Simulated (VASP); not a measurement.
TaTe:

```
CELL_PARAMETERS angstrom
3.61695 0.00000 0.00000
0.00000 3.61695 0.00000
0.00000 0.00000 3.61695
ATOMIC_POSITIONS crystal
Ta 0.00000 0.00000 0.00000
Te 0.50000 0.50000 0.50000
```

Base run:

| Item | Value |
| --- | --- |
| Program | VASP 6.6.1 |
| Functional | PBEsol |
| Potentials or basis | VASP PAW PBE potentials, release 64 (Ta_pv, Te) |
| Cutoff | 500 eV |
| k mesh | 7 × 7 × 7 |
| Occupations | fermi-dirac, width 0.05 eV |
| Spin | no spin polarisation |

Its results: band gap on the k mesh zero (an odd number of electrons rules out a gap without spin polarisation); pressure -20.4 GPa.

Question: The run is repeated on the same cell with these changes: functional from PBEsol to BLYP. What comes out?

Answer: Band gap on the k mesh zero (an odd number of electrons rules out a gap without spin polarisation); pressure -9.5 GPa.

BLYP binds less tightly than PBEsol, so the same cell stands under more pressure.

Caveats: the cell stands under tension; the PAW data sets were made with another functional, which shifts forces and pressure a little; spin-orbit coupling is left out, which moves the levels of the heavy elements; an odd number of electrons without spin polarisation forces a metal; a magnetic or distorted state may lie lower.

Wall time of the runs with 2 atoms in the input: PBEsol single point, 10 s; BLYP single point, 15 s. They ran on one MPI rank of Intel Xeon (Emerald Rapids). Launch command: `mpirun -np 1 vasp_std > vasp.out`. Each time covers all that its run computed. The hosts were shared with other jobs, which can slow a run.
